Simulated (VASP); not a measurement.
# BN (P6_3/mmc) in VASP: further runs, part 2 of 2

VASP 6.6.1.

## 3. Single point, r2SCAN

The input, POSCAR:

```
BN
1.0
    2.5008381595      0.0000000000      0.0000000000
   -1.2504190798      2.1657893769      0.0000000000
    0.0000000000      0.0000000000      6.8931474372
B N
2 2
Direct
    0.3333333333      0.6666666667      0.2500000000
    0.6666666667      0.3333333333      0.7500000000
    0.6666666667      0.3333333333      0.2500000000
    0.3333333333      0.6666666667      0.7500000000
```

The input, INCAR.step1:

```
ALGO = Normal
EDIFF = 1E-5
ENCUT = 660
GGA = PE
GGA_COMPAT = F
ISMEAR = 0
LASPH = T
LCHARG = F
LREAL = F
LWAVE = T
NBANDS = 16
NELM = 120
PREC = Accurate
SIGMA = 0.01
```

The input, INCAR.step2:

```
ALGO = Normal
EDIFF = 1E-6
ENCUT = 660
GGA_COMPAT = F
ISIF = 2
ISMEAR = 0
ISTART = 1
LASPH = T
LCHARG = F
LMIXTAU = T
LREAL = F
LWAVE = F
METAGGA = R2SCAN
NBANDS = 16
NELM = 120
PREC = Accurate
SIGMA = 0.01
```

The input, KPOINTS:

```
k-points
0
Gamma
  6 6 2
```

Potentials or basis: VASP PAW PBE potentials, release 64 (B, N).

The run is started by

```
cat potpaw_PBE.64/B/POTCAR potpaw_PBE.64/N/POTCAR > POTCAR
cp INCAR.step1 INCAR
mpirun -np 1 vasp_std > vasp.out
cp INCAR.step2 INCAR
mpirun -np 1 vasp_std > vasp.out
```

OUTCAR:

```text
EDIFF = 1E-6
   ENCUT = 660
   ISIF = 2
   ISMEAR = 0
   ISTART = 1
   LASPH = T
   LREAL = F
   METAGGA = R2SCAN
   NELM = 120
   PREC = Accurate

 ion  position               nearest neighbor table
   1  0.333  0.667  0.250-   3 1.44   3 1.44   3 1.44
   2  0.667  0.333  0.750-   4 1.44   4 1.44   4 1.44
   3  0.667  0.333  0.250-   1 1.44   1 1.44   1 1.44
   4  0.333  0.667  0.750-   2 1.44   2 1.44   2 1.44

  LATTYP: Found a hexagonal cell.
 ALAT       =     2.5008381595
 C/A-ratio  =     2.7563348756

  Lattice vectors:

 A1 = (   2.5008381595,   0.0000000000,   0.0000000000)
 A2 = (  -1.2504190798,   2.1657893769,   0.0000000000)
 A3 = (   0.0000000000,   0.0000000000,   6.8931474372)

Analysis of symmetry for initial positions (statically):
=====================================================================
 Subroutine PRICEL returns:
 Original cell was already a primitive cell.

 Routine SETGRP: Setting up the symmetry group for a
 hexagonal supercell.

 Subroutine GETGRP returns: Found 24 space group operations
 (whereof 12 operations were pure point group operations)
 out of a pool of 24 trial point group operations.

The static configuration has the point symmetry D_3d.
 The point group associated with its full space group is D_6h.

Analysis of symmetry for dynamics (positions and initial velocities):
=====================================================================
 Subroutine PRICEL returns:
 Original cell was already a primitive cell.

 Routine SETGRP: Setting up the symmetry group for a
 hexagonal supercell.

 Subroutine GETGRP returns: Found 24 space group operations
 (whereof 12 operations were pure point group operations)
 out of a pool of 24 trial point group operations.

The dynamic configuration has the point symmetry D_3d.
 The point group associated with its full space group is D_6h.

 Subroutine INISYM returns: Found 24 space group operations
 (whereof 12 operations are pure point group operations),
 and found     1 'primitive' translations

----------------------------------------------------------------------------------------

                                     Primitive cell

  volume of cell :      37.3353

  direct lattice vectors                    reciprocal lattice vectors
     2.500838160  0.000000000  0.000000000     0.399865939  0.230862708  0.000000000
    -1.250419080  2.165789377  0.000000000     0.000000000  0.461725416  0.000000000
     0.000000000  0.000000000  6.893147437     0.000000000  0.000000000  0.145071610

  length of vectors
     2.500838160  2.500838160  6.893147437     0.461725416  0.461725416  0.145071610

  position of ions in fractional coordinates (direct lattice)
     0.333333333  0.666666667  0.250000000
     0.666666667  0.333333333  0.750000000
     0.666666667  0.333333333  0.250000000
     0.333333333  0.666666667  0.750000000

  ion indices of the primitive-cell ions
   primitive index   ion index
                 1           1
                 2           2
[... 30 lines left out ...]
            Coordinates               Weight
  0.000000  0.000000  0.000000      1.000000
  0.166667 -0.000000  0.000000      6.000000
  0.333333  0.000000  0.000000      6.000000
  0.500000  0.000000  0.000000      3.000000
  0.166667  0.166667  0.000000      6.000000
  0.333333  0.166667  0.000000     12.000000
  0.333333  0.333333  0.000000      2.000000
  0.000000  0.000000  0.500000      1.000000
  0.166667 -0.000000  0.500000      6.000000
  0.333333  0.000000  0.500000      6.000000
  0.500000  0.000000  0.500000      3.000000
  0.166667  0.166667  0.500000      6.000000
  0.333333  0.166667  0.500000     12.000000
  0.333333  0.333333  0.500000      2.000000
   k-points           NKPTS =     14   k-points in BZ     NKDIM =     14   number of bands    NBANDS=     16
   number of dos      NEDOS =    301   number of ions     NIONS =      4
   total plane-waves  NPLWV =  34560
   dimension x,y,z NGX =    24 NGY =   24 NGZ =   60
   dimension x,y,z NGXF=    48 NGYF=   48 NGZF=  120
   ions per type =               2   2
   NGX,Y,Z   is equivalent  to a cutoff of  15.95, 15.95, 14.47 a.u.
   NGXF,Y,Z  is equivalent  to a cutoff of  31.91, 31.91, 28.94 a.u.
 SYSTEM =  unknown system
   PREC   = accura    normal or accurate (medium, high low for compatibility)
   ISTART =      1    job   : 0-new  1-cont  2-samecut
   ICHARG =      0    charge: 1-file 2-atom 10-const
   ISPIN  =      1    spin polarized calculation?
   LNONCOLLINEAR =      F non collinear calculations
   LSORBIT =      F    spin-orbit coupling
   LASPH  =      T    aspherical Exc in radial PAW
   ENCUT  =  660.0 eV  48.51 Ry    6.96 a.u.   5.24  5.24 14.44*2*pi/ulx,y,z
   NELM   =    120;   NELMIN=  2; NELMDL=  0     # of ELM steps
   EDIFF  = 0.1E-05   stopping-criterion for ELM
   LREAL  =      F    real-space projection
   EDIFFG = 0.1E-04   stopping-criterion for IOM
   NSW    =      0    number of steps for IOM
   IBRION =     -1    ionic relax: 0-MD 1-quasi-New 2-CG
   NFREE  =      0    steps in history (QN), initial steepest desc. (CG)
   ISIF   =      2    stress and relaxation
   ISYM   =      2    0-nonsym 1-usesym 2-fastsym
   POTIM  = 0.5000    time-step for ionic-motion
   TEBEG  =    0.0;   TEEND  =   0.0 temperature during run
   PSTRESS=    0.0 pullay stress
   NELECT =      16.0000    total number of electrons
   NUPDOWN=      -1.0000    fix difference up-down
   EMIN   =  10.00;   EMAX   =-10.00  energy-range for DOS
   EFERMI =   0.00;   METHOD = LEGACY
   ISMEAR =     0;   SIGMA  =   0.01  broadening in eV -4-tet -1-fermi 0-gaus
   EFERMI_NEDOS =   21; number of points for ismear=-14 and -15
   IALGO  =     38    algorithm
   IMIX   =      4    mixing-type and parameters
     AMIX     =   0.40;   BMIX     =  1.00
     AMIX_MAG =   1.60;   BMIX_MAG =  1.00
  volume/ion in A,a.u.               =       9.33        62.99
  Fermi-wavevector in a.u.,A,eV,Ry     =   1.234265  2.332422 20.727248  1.523410
  Thomas-Fermi vector in A             =   2.368962
   LORBIT       =      0    0 simple, 1 ext, 2 COOP (PROOUT), +10 PAW based schemes
   METAGGA = R2SCAN    functional components
   LHFCALC =     F    Hartree Fock is set to
   AEXX    =    0.0000 exact exchange contribution
   IVDW    =     0    specifies the selected vdW correction
   LEPSILON=     F    determine dielectric tensor
   LRPA    =     F    only Hartree local field effects (RPA)
 non-spin polarized calculation
 Gauss-broadening in eV      SIGMA  =   0.01
  energy-cutoff  :      660.00
  volume of cell :       37.34
 maximum number of plane-waves:      1453
 NGX is ok and might be reduce to    24
   NGX = 11   NGY = 11   NGZ = 29

 number of electron      16.0000000 magnetization

 Free energy of the ion-electron system (eV)
  ---------------------------------------------------
  ext. energy  EPLUGINS =         0.00000000
  ---------------------------------------------------
  free energy    TOTEN  =       -38.59976184 eV

  energy without entropy =      -38.59976184  energy(sigma->0) =      -38.59976184

 E-fermi :   1.8478     XC(G=0): -10.4937

 val. band max:        1.7324259009   @ k =   0.3333   0.3333   0.5000
 cond. band min:       6.6621382910   @ k =   0.5000   0.0000   0.0000
 fundamental gap:      4.9297123901
 Fermi energy:         1.8478225500

 k-point     1 :       0.0000    0.0000    0.0000
  band No.  band energies     occupation
      1     -17.0510      2.00000
      2     -16.8343      2.00000
      3      -4.5084      2.00000
      4      -2.6872      2.00000
      5       0.3827      2.00000
      6       0.3827      2.00000
[... 243 lines left out ...]
      3      -6.4410      2.00000
      4      -6.4410      2.00000
      5      -5.7424      2.00000
      6      -5.7424      2.00000
[... 8 lines left out ...]
     15      20.1431      0.00000
     16      20.1431      0.00000

------------------------ aborting loop because EDIFF is reached ----------------------------------------

  FORCE on cell =-STRESS in cart. coord.  units (eV):
  Direction    XX          YY          ZZ          XY          YZ          ZX
  --------------------------------------------------------------------------------------
  -------------------------------------------------------------------------------------
  Total        0.1631398      0.1631398     -0.0359074     -0.0000000      0.0000000      0.0000000
  in kB        7.0008551      7.0008551     -1.5409043     -0.0000000      0.0000000      0.0000000
  external PRESSURE =       4.1536020 kB  Pullay stress =       0.0000000 kB

 VOLUME and BASIS-vectors are now :
 -----------------------------------------------------------------------------
  energy-cutoff  :      660.00
  volume of cell :       37.34
      direct lattice vectors                 reciprocal lattice vectors
     2.500838160  0.000000000  0.000000000     0.399865939  0.230862708  0.000000000
    -1.250419080  2.165789377  0.000000000     0.000000000  0.461725416  0.000000000
     0.000000000  0.000000000  6.893147437     0.000000000  0.000000000  0.145071610

 POSITION                                       TOTAL-FORCE (eV/Angst)
 -----------------------------------------------------------------------------------
     -0.00000      1.44386      1.72329         0.000000     -0.000000      0.000000
      1.25042      0.72193      5.16986        -0.000000      0.000000      0.000000
      1.25042      0.72193      1.72329        -0.000000     -0.000000     -0.000000
     -0.00000      1.44386      5.16986        -0.000000      0.000000      0.000000
 -----------------------------------------------------------------------------------
    total drift:                               -0.000000      0.000000      0.000000

  FREE ENERGIE OF THE ION-ELECTRON SYSTEM (eV)
  ---------------------------------------------------
  free  energy   TOTEN  =       -38.5997618403 eV

  energy  without entropy=      -38.5997618403  energy(sigma->0) =      -38.59976184
```

Run time: 2.6 min. Hardware: 1 thread of AMD EPYC, shared host; peak memory 0.15 GiB.

What came out:

* Free energy: -38.5998 eV
* Pressure: 0.4 GPa
* Band gap on the k mesh: 4.93 eV (least direct gap 5.37 eV)

Stress tensor (GPa, compression positive):
```
 0.70  0.00  0.00
 0.00  0.70  0.00
 0.00  0.00 -0.15
```

Caveat: the k points lie up to 0.48 Å⁻¹ apart; the PAW data sets were made with another functional, which shifts forces and pressure a little. A k mesh can miss the band edges.

## 4. Single point, PBE

The input, INCAR:

```
SYSTEM = BN
PREC = Accurate
ENCUT = 600
EDIFF = 1E-6
ISMEAR = 0
SIGMA = 0.01
LREAL = .False.
LASPH = .True.
NELM = 120
ALGO = Normal
ISIF = 2
LWAVE = .False.
LCHARG = .False.
GGA = PE
NBANDS = 16
GGA_COMPAT = .False.
```

The input, KPOINTS:

```
Automatic mesh
0
Gamma
  9 9 4
  0 0 0
```

POSCAR is that of step 3.

Potentials or basis: VASP PAW PBE potentials, release 64 (B, N).

The run is started by

```
cat potpaw_PBE.64/B/POTCAR potpaw_PBE.64/N/POTCAR > POTCAR
mpirun -np 1 vasp_std > vasp.out
```

OUTCAR:

```text
SYSTEM = BN
   PREC = Accurate
   ENCUT = 600
   EDIFF = 1E-6
   ISMEAR = 0
   LREAL = .False.
   LASPH = .True.
   NELM = 120
   ISIF = 2
   GGA = PE

 ion  position               nearest neighbor table
   1  0.333  0.667  0.250-   3 1.44   3 1.44   3 1.44
   2  0.667  0.333  0.750-   4 1.44   4 1.44   4 1.44
   3  0.667  0.333  0.250-   1 1.44   1 1.44   1 1.44
   4  0.333  0.667  0.750-   2 1.44   2 1.44   2 1.44

  LATTYP: Found a hexagonal cell.
 ALAT       =     2.5008381595
 C/A-ratio  =     2.7563348756

  Lattice vectors:
[... 654 lines left out ...]
  Direction    XX          YY          ZZ          XY          YZ          ZX
  --------------------------------------------------------------------------------------
  -------------------------------------------------------------------------------------
  Total        1.1030908      1.1030908      0.3861515     -0.0000000     -0.0000000      0.0000000
  in kB       47.3371896     47.3371896     16.5710094     -0.0000000     -0.0000000      0.0000000
  external PRESSURE =      37.0817962 kB  Pullay stress =       0.0000000 kB

 VOLUME and BASIS-vectors are now :
 -----------------------------------------------------------------------------
  energy-cutoff  :      600.00
  volume of cell :       37.34
      direct lattice vectors                 reciprocal lattice vectors
     2.500838160  0.000000000  0.000000000     0.399865939  0.230862708  0.000000000
    -1.250419080  2.165789377  0.000000000     0.000000000  0.461725416  0.000000000
     0.000000000  0.000000000  6.893147437     0.000000000  0.000000000  0.145071610

 POSITION                                       TOTAL-FORCE (eV/Angst)
 -----------------------------------------------------------------------------------
     -0.00000      1.44386      1.72329        -0.000000     -0.000000      0.000000
      1.25042      0.72193      5.16986         0.000000      0.000000      0.000000
      1.25042      0.72193      1.72329        -0.000000     -0.000000      0.000000
     -0.00000      1.44386      5.16986        -0.000000      0.000000      0.000000
 -----------------------------------------------------------------------------------
    total drift:                               -0.000000      0.000000      0.000000

  FREE ENERGIE OF THE ION-ELECTRON SYSTEM (eV)
  ---------------------------------------------------
  free  energy   TOTEN  =       -35.1771865346 eV

  energy  without entropy=      -35.1771865346  energy(sigma->0) =      -35.17718653
```

stdout:

```text
POSCAR found type information on POSCAR B N
 POSCAR found :  2 types and       4 ions
 scaLAPACK will be used
 LDA part: xc-table for (Slater+PW92), standard interpolation
 POSCAR, INCAR and KPOINTS ok, starting setup
 FFT: planning ... GRIDC
 FFT: planning ... GRID_SOFT
 FFT: planning ... GRID
 WAVECAR not read
 entering main loop
```

Run time: 42 s. Hardware: 1 thread of AMD EPYC, shared host; peak memory 0.13 GiB.

What came out:

* Free energy: -35.1772 eV
* Pressure: 3.7 GPa
* Band gap on the k mesh: 4.45 eV (least direct gap 4.66 eV)

Stress tensor (GPa, compression positive):
```
4.73 0.00 0.00
0.00 4.73 0.00
0.00 0.00 1.66
```

Levels at points of the mesh, in eV from the valence-band top:
```
           k point  band 6  band 7  band 8  band 9  band 10  band 11
(0.00, 0.00, 0.00)   -1.33   -1.30   -1.30    5.05     9.89    11.59
(0.00, 0.00, 0.50)   -1.31   -1.31   -1.31    7.21     7.21    11.64
```

Caveat: the cell stands under pressure; this functional lacks dispersion, which binds layers or chains, so the pressure and a relaxed spacing across them are unreliable.

## 5. The runs side by side

```csv
level,k mesh,cutoff (eV),gap on the mesh (eV),pressure (GPa)
PBE,9 × 9 × 2,600,4.45,3.7
r2SCAN,6 × 6 × 2,660,4.93,0.4
PBE,9 × 9 × 4,600,4.45,3.7
```

Alike in all rows: task single point; potentials or basis VASP PAW PBE potentials, release 64 (B, N); no spin polarisation; cell as given; smearing gaussian 0.01 eV.

Caveats: some runs use coarse meshes; this functional lacks dispersion, which binds layers or chains, so the pressure and a relaxed spacing across them are unreliable (at least some runs); the PAW data sets were made with another functional, which shifts forces and pressure a little (at least some runs); the cell stands under pressure (at least some runs).

Total energies depend on the potentials used, so only differences within one code and one set of settings carry meaning.
